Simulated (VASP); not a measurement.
# K8Zn8AgF24 (a cell with a defect) in VASP: single point with PBEsol

Aim: the single point of K8Zn8AgF24 (a cell with a defect) with PBEsol.

All numbers are computed with VASP 6.6.1; they aren't measurements. Logs are shortened: lines on timing, memory, paths and dates and some standing lists are left out, and cuts for length are marked.

### 1 The cell of the first run

The cell holds a defect, 41 atoms: a = 8.105 Å, b = 8.105 Å, c = 8.105 Å, α = 90.00°, β = 90.00°, γ = 90.00°.

### 2 Single point, PBEsol, collinear spin

Contents of INCAR:

```
PREC = Accurate ; ENCUT = 520
EDIFF = 1E-6 ; ISMEAR = -1
SIGMA = 0.05 ; LREAL = Auto
LASPH = T ; NELM = 200
ALGO = Normal ; ISIF = 2
LWAVE = F ; LCHARG = F
ISPIN = 2 ; MAGMOM = 0 0 0 0 0 0.083 0 0.083 0.083 0 0 0 0 0 0 0 0.083 0.083 0.083 0 0 0 0.083 0 0 0.083 0 0 0 0.083 0.083 0 0 0.083 0 0.083 0 0 0 0 0
LORBIT = 11 ; LMAXMIX = 4
GGA = PS ; ISYM = 0
NBANDS = 204 ; GGA_COMPAT = F
```

Contents of KPOINTS:

```
Automatic mesh
0
Gamma
  1 1 1
  0.25 0.25 0.25
```

Contents of POSCAR:

```
K8Zn8AgF24
1.0
    8.1045260000      0.0000000000      0.0000000000
    0.0000000000      8.1045260000      0.0000000000
    0.0000000000      0.0000000000      8.1045260000
K Ag Zn F
8 1 8 24
Direct
    0.9857570000      0.0133390000      0.0308850000
    0.9938480000      0.9920450000      0.4863550000
    0.9911590000      0.5120440000      0.0050810000
    0.0099340000      0.5153480000      0.4914650000
    0.5112570000      0.9899640000      0.9943430000
    0.5237930000      0.9691220000      0.4766100000
    0.4999560000      0.4928660000      0.9898710000
    0.5197520000      0.5897710000      0.4771360000
    0.2700720000      0.2597210000      0.2902840000
    0.2126120000      0.2159600000      0.7892160000
    0.2526720000      0.7582010000      0.2292830000
    0.2526390000      0.7519060000      0.7503350000
    0.7474200000      0.2604010000      0.2463580000
    0.7509460000      0.2547960000      0.7472270000
    0.7588600000      0.7562040000      0.2361680000
    0.7600620000      0.7540540000      0.7458410000
    0.4132230000      0.2965150000      0.5535020000
    0.2057910000      0.2909410000      0.0053130000
    0.2612630000      0.1046600000      0.5783770000
    0.2580140000      0.6901210000      0.9855130000
    0.2541870000      0.7735380000      0.5088200000
    0.7917600000      0.2616850000      0.9876620000
    0.6773070000      0.2614410000      0.5026880000
    0.7589570000      0.7576610000      0.9898640000
    0.7708140000      0.7597010000      0.4939070000
    0.9759410000      0.2566380000      0.2963330000
    0.9906950000      0.2663010000      0.7023980000
    0.0016450000      0.7525200000      0.2387340000
    0.0053980000      0.7250530000      0.7448080000
    0.5272460000      0.2409610000      0.1752480000
    0.4989810000      0.2303970000      0.7787020000
    0.5112590000      0.7661050000      0.2273060000
    0.5064070000      0.7698660000      0.7422250000
    0.2494650000      0.9880070000      0.2178480000
    0.2273170000      0.9778990000      0.8502580000
    0.2624990000      0.5338490000      0.2811680000
    0.2846310000      0.4713020000      0.7005250000
    0.7551000000      0.0018220000      0.2526520000
    0.7666650000      0.0038920000      0.7393480000
    0.7454570000      0.5122940000      0.2477790000
    0.7294870000      0.5055890000      0.7381860000
```

Potentials or basis: VASP PAW PBE potentials, release 64 (K_sv, Ag, Zn, F).

Started as:

```console
$ cat potpaw_PBE.64/K_sv/POTCAR potpaw_PBE.64/Ag/POTCAR potpaw_PBE.64/Zn/POTCAR potpaw_PBE.64/F/POTCAR > POTCAR
$ mpirun -np 1 vasp_std > vasp.out
```

OUTCAR:

```text
PREC = Accurate
   ENCUT = 520
   EDIFF = 1E-6
   ISMEAR = -1
   LREAL = Auto
   LASPH = T
   NELM = 200
   ISIF = 2
   ISPIN = 2
   LORBIT = 11
   GGA = PS
   ISYM = 0

 ion  position               nearest neighbor table
   1  0.986  0.013  0.031-  35 2.46  22 2.58  38 2.59  34 2.63  28 2.71  24 2.79  10 3.15  15 3.24
                            13 3.28  11 3.40   2 3.70   9 3.70
   2  0.994  0.992  0.486-  19 2.47  25 2.61  26 2.64  38 2.71  39 2.76  21 2.76  28 2.79  27 2.83
                            15 3.38  16 3.43   9 3.50   1 3.70
   3  0.991  0.512  0.005-  18 2.50  22 2.60  20 2.60  28 2.72  29 2.73  24 2.74  40 2.80  15 3.31

   4  0.010  0.515  0.491-  26 2.64  27 2.65  29 2.67  36 2.67  25 2.77  28 2.81  37 2.82   9 3.38

   5  0.511  0.990  0.994-  30 2.51  35 2.58  32 2.62  31 2.62  33 2.71  24 2.75  34 2.79  15 3.38
                            11 3.40
   6  0.524  0.969  0.477-  19 2.53  32 2.61  38 2.62  25 2.63  23 2.68  33 2.69  21 2.71  17 2.87
                             8 3.07  15 3.23  16 3.39   9 3.47
   7  0.500  0.493  0.990-  20 2.53  30 2.54  31 2.73  41 2.76  14 3.42   9 3.60
   8  0.520  0.590  0.477-  25 2.46  32 2.48  33 2.60  17 2.60  21 2.63  36 2.66  40 2.68  37 2.80
                            41 2.80  15 3.06   6 3.07  16 3.21  11 3.25  12 3.36   9 3.68
   9  0.270  0.260  0.290-  36 2.22  34 2.29  30 2.29  18 2.38  26 2.38  17 2.45  19 2.65   4 3.38
                             6 3.47   2 3.50   7 3.60   8 3.68   1 3.70
  10  0.213  0.216  0.789-  18 1.85  19 1.97  27 1.97  35 2.00  37 2.27  31 2.33  17 2.59   1 3.15

  11  0.253  0.758  0.229-  34 1.86  36 1.87  28 2.04  20 2.05  32 2.10  21 2.27   8 3.25   1 3.40
                             5 3.40
  12  0.253  0.752  0.750-  21 1.97  20 1.97  35 2.01  29 2.02  33 2.06  37 2.32   8 3.36
  13  0.747  0.260  0.246-  30 1.88  26 1.90  40 2.04  38 2.10  22 2.13  23 2.15   1 3.28
  14  0.751  0.255  0.747-  22 1.98  27 1.98  39 2.04  41 2.04  31 2.07  23 2.07   7 3.42
  15  0.759  0.756  0.236-  28 1.97  40 1.98  38 2.00  24 2.00  32 2.01  25 2.09   8 3.06   6 3.23
                             1 3.24   3 3.31   2 3.38   5 3.38
  16  0.760  0.754  0.746-  24 1.98  29 2.00  39 2.03  41 2.03  25 2.04  33 2.06   8 3.21   6 3.39
                             2 3.43
  17  0.413  0.297  0.554-  19 1.99  31 2.03  37 2.12  23 2.20   9 2.45  10 2.59   8 2.60   6 2.87

  18  0.206  0.291  0.005-  10 1.85   9 2.38   3 2.50
  19  0.261  0.105  0.578-  10 1.97  17 1.99   2 2.47   6 2.53   9 2.65
  20  0.258  0.690  0.986-  12 1.97  11 2.05   7 2.53   3 2.60
  21  0.254  0.774  0.509-  12 1.97  11 2.27   8 2.63   6 2.71   2 2.76
  22  0.792  0.262  0.988-  14 1.98  13 2.13   1 2.58   3 2.60
  23  0.677  0.261  0.503-  14 2.07  13 2.15  17 2.20   6 2.68
  24  0.759  0.758  0.990-  16 1.98  15 2.00   3 2.74   5 2.75   1 2.79
  25  0.771  0.760  0.494-  16 2.04  15 2.09   8 2.46   2 2.61   6 2.63   4 2.77
  26  0.976  0.257  0.296-  13 1.90   9 2.38   4 2.64   2 2.64
  27  0.991  0.266  0.702-  10 1.97  14 1.98   4 2.65   2 2.83
  28  0.002  0.753  0.239-  15 1.97  11 2.04   1 2.71   3 2.72   2 2.79   4 2.81
  29  0.005  0.725  0.745-  16 2.00  12 2.02   4 2.67   3 2.73
[... 218 lines left out ...]
 fundamental gap:      0.4081403912
 Fermi energy:         2.3937534261

 spin component 1

 k-point     1 :       0.2500    0.2500    0.2500
  band No.  band energies     occupation
      1     -27.6340      1.00000
      2     -27.5153      1.00000
      3     -27.1898      1.00000
      4     -27.1701      1.00000
      5     -27.1354      1.00000
      6     -27.1289      1.00000
[... 741 lines left out ...]
    184       7.6284      0.00000
    185       8.0787      0.00000
 Fermi energy:         2.3937534261

 spin component 2

 k-point     1 :       0.2500    0.2500    0.2500
  band No.  band energies     occupation
      1     -27.6198      1.00000
      2     -27.5000      1.00000
      3     -27.1894      1.00000
      4     -27.1679      1.00000
      5     -27.1340      1.00000
      6     -27.1282      1.00000
[... 741 lines left out ...]
    184       7.7533      0.00000
    185       8.1464      0.00000
 [bands above 185 left out]

------------------------ aborting loop because EDIFF is reached ----------------------------------------

  FORCE on cell =-STRESS in cart. coord.  units (eV):
  Direction    XX          YY          ZZ          XY          YZ          ZX
  --------------------------------------------------------------------------------------
  -------------------------------------------------------------------------------------
  Total       17.7391083     23.2622580     16.2107240      1.3653599     -2.9526394     -2.8182626
  in kB       53.3899492     70.0131458     48.7899233      4.1093663     -8.8866512     -8.4822130
  external PRESSURE =      57.3976728 kB  Pullay stress =       0.0000000 kB

 VOLUME and BASIS-vectors are now :
 -----------------------------------------------------------------------------
  energy-cutoff  :      520.00
  volume of cell :      532.33
      direct lattice vectors                 reciprocal lattice vectors
     8.104526000  0.000000000  0.000000000     0.123387845  0.000000000  0.000000000
     0.000000000  8.104526000  0.000000000     0.000000000  0.123387845  0.000000000
     0.000000000  0.000000000  8.104526000     0.000000000  0.000000000  0.123387845

 POSITION                                       TOTAL-FORCE (eV/Angst)
 -----------------------------------------------------------------------------------
      7.98909      0.10811      0.25031         0.001182     -0.008776     -0.012357
      8.05467      8.04005      3.94168        -0.001347     -0.003570      0.004487
      8.03287      4.14987      0.04118        -0.002808     -0.000796      0.006084
      0.08051      4.17665      3.98309        -0.006745      0.003830     -0.000276
      4.14350      8.02319      8.05868         0.002476     -0.002114     -0.000928
      4.24509      7.85427      3.86270         0.000526      0.003794     -0.001638
[... 33 lines left out ...]
      6.04158      4.15190      2.00813        -0.008225     -0.025463      0.010871
      5.91215      4.09756      5.98265        -0.005722     -0.003540     -0.007076
 -----------------------------------------------------------------------------------
    total drift:                               -0.018536     -0.021668     -0.016235

  FREE ENERGIE OF THE ION-ELECTRON SYSTEM (eV)
  ---------------------------------------------------
  free  energy   TOTEN  =      -167.5015384876 eV

  energy  without entropy=     -167.4937449907  energy(sigma->0) =     -167.49764174

 total charge

# of ion       s       p       d       tot
------------------------------------------
    1        1.958   5.584   0.037   7.579
    2        1.957   5.583   0.033   7.573
    3        1.956   5.582   0.033   7.572
    4        1.956   5.579   0.030   7.564
    5        1.957   5.584   0.034   7.575
    6        1.960   5.585   0.042   7.587
[... 33 lines left out ...]
   40        1.732   4.356   0.000   6.088
   41        1.732   4.346   0.000   6.078
--------------------------------------------------
tot         60.756 152.439  89.175 302.371

 magnetization (x)

# of ion       s       p       d       tot
------------------------------------------
    1        0.000   0.000   0.000   0.000
    2        0.000   0.000   0.000   0.001
    3        0.000   0.000   0.000   0.000
    4        0.001   0.001   0.000   0.002
    5        0.000   0.000   0.000   0.001
    6        0.002   0.002   0.002   0.005
[... 33 lines left out ...]
   40        0.000   0.000   0.000   0.001
   41        0.000   0.001   0.000   0.001
--------------------------------------------------
tot          0.331   0.262   0.086   0.679
```

Run time: 62 min. Hardware: 1 thread of Intel Xeon 8259CL, shared host; peak memory 1 GiB.

Results:

```yaml
Free_energy: -167.5015 eV
Pressure: 5.7 GPa
Largest_force: 0.142 eV/Å
Band_gap_on_the_k_mesh: 0.41 eV
Net_moment: 0.97 μB per cell
Site_moments: K +0.00, +0.01, +0.02 (each value once); Ag +0.17; Zn +0.01, +0.00, +0.22 (each value once); F +0.00, +0.05, +0.03, +0.01 (each value once) μB
Valence_electrons_inside_the_program's_atomic_spheres: K 7.58, 7.57, 7.56, 7.59, 7.62 (each value once); Ag 9.81; Zn 10.77, 10.78, 10.67, 10.75, 10.69, 10.76, 10.70, 10.79; F 6.08, 6.09, 6.06, 6.10, 6.05 (each value once)
```

Forces in eV/Å, atoms in the order of the input:
```
K    0.001 -0.009 -0.012
K   -0.001 -0.004  0.004
K   -0.003 -0.001  0.006
K   -0.007  0.004  0.000
K    0.002 -0.002 -0.001
K    0.001  0.004 -0.002
K    0.005  0.003  0.005
K   -0.003 -0.026  0.001
Ag  -0.013 -0.004 -0.037
Zn   0.023  0.019 -0.032
Zn   0.007  0.003  0.001
Zn   0.013 -0.026 -0.009
Zn   0.010 -0.001  0.013
Zn  -0.021  0.001 -0.017
Zn  -0.008  0.003  0.012
Zn  -0.011  0.002 -0.012
Zn   0.030  0.050 -0.068
F    0.003  0.035  0.137
F   -0.029 -0.078 -0.048
F    0.000 -0.010  0.026
F   -0.009  0.008 -0.068
F    0.008  0.000  0.040
F   -0.001  0.007 -0.009
F    0.000 -0.002 -0.007
F    0.016  0.009 -0.010
F    0.114  0.003  0.017
F    0.004  0.013 -0.030
F    0.022 -0.001  0.010
F   -0.003 -0.004  0.004
F   -0.099 -0.008 -0.017
F   -0.012 -0.013  0.037
F   -0.026  0.006 -0.020
F    0.001 -0.001  0.007
F    0.006  0.142  0.006
F    0.000 -0.018  0.025
F    0.003 -0.133  0.025
F   -0.008  0.024  0.015
F   -0.002  0.030  0.004
F    0.002  0.003 -0.001
F   -0.008 -0.025  0.011
F   -0.006 -0.004 -0.007
```

Stress tensor (GPa, compression positive):
```
 5.34  0.41 -0.85
 0.41  7.00 -0.89
-0.85 -0.89  4.88
```

Levels at points of the mesh, in eV from the valence-band top:
Spin up:
| k point | band 172 | band 173 | band 174 | band 175 | band 176 | band 177 |
| --- | --- | --- | --- | --- | --- | --- |
| (0.25, 0.25, 0.25) | -2.31 | -1.62 | -0.01 | 2.08 | 3.06 | 3.21 |
Spin down:
| k point | band 169 | band 170 | band 171 | band 172 | band 173 | band 174 | band 175 | band 176 | band 177 | band 178 |
| --- | --- | --- | --- | --- | --- | --- | --- | --- | --- | --- |
| (0.25, 0.25, 0.25) | -2.85 | -2.74 | -2.59 | -2.23 | -1.55 | 0.41 | 2.16 | 3.12 | 3.28 | 3.81 |

Caveat: the PAW data sets were made with another functional, which shifts forces and pressure a little.
